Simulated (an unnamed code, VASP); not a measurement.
MoSe3: VASP beside the unnamed code

```
Mo Se
1.0
     4.49782    0.00000    0.00000
     0.00000    4.49782    0.00000
     0.00000    0.00000    4.49782
Mo Se
1 3
Direct
  0.00000 0.00000 0.00000
  0.00000 0.50000 0.50000
  0.50000 0.00000 0.50000
  0.50000 0.50000 0.00000
```

Alike in both runs: task relaxation of cell and atoms; functional PBE; k mesh 4 × 4 × 4; occupations gaussian, width 0.1 eV; collinear spin.

```csv
,VASP,unnamed code
version,VASP 6.6.1,unnamed code
potentials or method,"VASP PAW PBE potentials, release 64 (Mo_sv, Se), cutoff 600 eV","scalar-relativistic, plane waves, PAW"
valence electrons in the cell,32,62
```

|  | VASP | unnamed code | unnamed code less VASP |
| --- | --- | --- | --- |
| gap on the k mesh at the Fermi level, each at its own relaxed structure (eV) | none | none | - |
| net moment per atom (μB) | 0.00 | 0.71 | +0.712 |
| size of the moment on the site where the two differ most (μB) | 0.00 | 2.48 | +2.480 |
| relaxed volume (Å³/atom) | 18.68 | 19.58 | +0.902 |
| relaxed length of the cell vector where the two differ most in proportion (Å) | 4.212 | 4.279 | +0.0667 |

The net moments are unlike, so the other rows may belong to different states. Site moments also hang on the region over which each program counts them. A gap of «none» marks a metal or a gap that the smearing closes. VASP's potentials hold 32 valence electrons a cell and the unnamed code's 62, so a difference there can come from the potentials and not from the codes.

Noted on VASP's run: the volume moved by over 15 %.

Cost of the runs:

- unnamed code: 23 s of wall time on 1 thread of an AMD EPYC 7R43 (Zen 3), started by `dft run input.yaml --threads 1 --pin off --max-ram 2560MiB --backend cpu --events-out ev --progress --plain --runs-dir out`.

Each time is that of a single run on a host shared with other jobs, which can slow it. The unnamed code's time covers its whole relaxation, of 3 steps. The unnamed code was a development build.
